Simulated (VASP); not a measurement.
A run of VASP 6.6.1 is set up as follows.

File INCAR:

```
  PREC = Accurate
  ENCUT = 700
  EDIFF = 1E-6
  ISMEAR = -1
  SIGMA = 0.05
  LREAL = F
  LASPH = T
  NELM = 120
  ALGO = Normal
  ISIF = 2
  LWAVE = F
  LCHARG = F
  GGA = PE
  NBANDS = 30
  GGA_COMPAT = F
```

File KPOINTS:

```
Automatic mesh
0
Gamma
  5 5 8
```

POSCAR

```
CoCl2O2
1.0
    3.5808710000     -3.9269530000      0.0000000000
    3.5808710000      3.9269530000      0.0000000000
   -0.4203970000      0.0000000000      3.4576140000
Co Cl O
1 2 2
Direct
    0.0000000000      0.0000000000      0.0000000000
    0.7655230000      0.7655230000      0.4279410000
    0.2344770000      0.2344770000      0.5720590000
    0.7918370000      0.2081630000      0.0000000000
    0.2081630000      0.7918370000      0.0000000000
```

Potentials or basis: VASP PAW PBE potentials, release 64 (Co_sv, Cl, O).

Command:

```sh
$ cat potpaw_PBE.64/Co_sv/POTCAR potpaw_PBE.64/Cl/POTCAR potpaw_PBE.64/O/POTCAR > POTCAR
$ mpirun -np 1 vasp_std > vasp.out
```

(1) Predict the largest force.

(2) What does it give for the band gap on the k mesh?

(3) Predict the pressure.

## Answers

(1) 0.559 eV/Å.

(2) zero (an odd number of electrons rules out a gap without spin polarisation).

(3) -2.1 GPa.

Caveat: an odd number of electrons without spin polarisation forces a metal; a magnetic or distorted state may lie lower; the run has no spin polarisation; semilocal functionals often make such compounds metallic where correlation or magnetic order opens a gap, which also shifts bond lengths.

The PBE single point behind this (5 atoms in its input) needed 3.4 min of wall time on one MPI rank of Intel Xeon 6975P-C (Granite Rapids). The host was shared, so the time is rough.
